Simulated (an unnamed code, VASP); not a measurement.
Two plane-wave programs on HfSi2N2

The input INCAR:

```
PREC     = Accurate       # precision mode
ENCUT    = 520            # plane-wave cutoff, eV
EDIFF    = 1E-7           # SCF threshold, eV
ISMEAR   = 0              # smearing method
SIGMA    = 0.1            # smearing width, eV
LREAL    = F              # projectors in reciprocal space
LASPH    = T              # aspherical terms in the spheres
NELM     = 80             # most SCF steps
ALGO     = Normal         # electronic algorithm
ISIF     = 2              # what is computed and relaxed
LWAVE    = F              # write WAVECAR
LCHARG   = F              # write CHGCAR
GGA      = PE             # functional
NBANDS   = 22             # bands
```

KPOINTS

```
regular mesh
0
Gamma
  6 6 4
```

Contents of POSCAR:

```
HfSi2N2
1.0
    3.6668115400      0.0000000000      0.0000000000
   -1.8334057700      3.1755519400      0.0000000000
    0.0000000000      0.0000000000      6.2927581500
Hf Si N
1 2 2
Direct
    0.0000000000      0.0000000000      0.0000000000
    0.6666666700      0.3333333300      0.7315714400
    0.3333333300      0.6666666700      0.2684285600
    0.6666666700      0.3333333300      0.3696880300
    0.3333333300      0.6666666700      0.6303119700
```

Input for the unnamed code:

```yaml
crystal:
  lattice:
    - [3.66681154, 0.0, 0.0]
    - [-1.83340577, 3.17555194, 0.0]
    - [0.0, 0.0, 6.29275815]
  atoms:
    - { symbol: Hf, position: [0.0, 0.0, 0.0] }
    - { symbol: Si, position: [0.66666667, 0.33333333, 0.73157144] }
    - { symbol: Si, position: [0.33333333, 0.66666667, 0.26842856] }
    - { symbol: "N", position: [0.66666667, 0.33333333, 0.36968803] }
    - { symbol: "N", position: [0.33333333, 0.66666667, 0.63031197] }
basis:
  ecutwfc: 420
kpoints:
  mp_grid: { grid: [6, 6, 4] }
hamiltonian:
  xc: pbe
scf:
  occupations: { method: gaussian, width: 0.1 }
  lower_state_search: "off"
output:
  forces: true
  stress: true
  eigenvalues: true
```

Change from the starting cell: species swapped into the BaCd2P2 type (P-3m1, No. 164).

Alike in both runs: task single point; functional PBE; k mesh 6 × 6 × 4; occupations gaussian, width 0.1 eV; no spin polarisation.

```csv
,VASP,unnamed code
version,VASP 6.6.1,unnamed code
potentials or method,"VASP PAW PBE potentials, release 64 (Hf_pv, Si, N)","scalar-relativistic, plane waves, PAW"
plane-wave cutoff (eV),520,420
valence electrons in the cell,28,44
```

VASP gave:

```
gap on the k mesh at the Fermi level (eV)                     : none
pressure (GPa)                                                : -16.2
traceless stress, the component that is largest in VASP (GPa) : 1.42
rms of the force components (eV/Å)                            : 1.349
```

**Question.** Which values does the unnamed code return?

**Answer.** gap on the k mesh at the Fermi level (eV): none; pressure (GPa): -16.1; traceless stress, the component that is largest in VASP (GPa): 1.47; rms of the force components (eV/Å): 1.351.

Atom by atom the forces differ by 0.003 eV/Å (rms over components). A gap of «none» marks a metal or a gap that the smearing closes. With one functional, cell and mesh, what is left measures potentials, basis and numerics. VASP's potentials hold 28 valence electrons a cell and the unnamed code's 44, so a difference there can come from the potentials and not from the codes.

Neither program's run includes spin-orbit coupling.

Time and hardware:

|  | unnamed code | VASP |
| --- | --- | --- |
| wall time | 7.1 s | not given |
| run on | 1 thread | 1 core |
| processor | Intel Xeon at 2.5 GHz (Skylake/Cascade Lake) | Intel Xeon Platinum 8559C (Emerald Rapids) |
| launch command | `dft run input.yaml --threads 1 --pin off --max-ram 2560MiB --backend cpu --events-out ev --progress --plain --runs-dir out` | `mpirun -np 1 vasp_std > vasp.out` |

Each run was timed once on a shared host, so it is rough. A run may also have computed things that aren't shown. The unnamed code was a development build. These times show the scale of the cost.
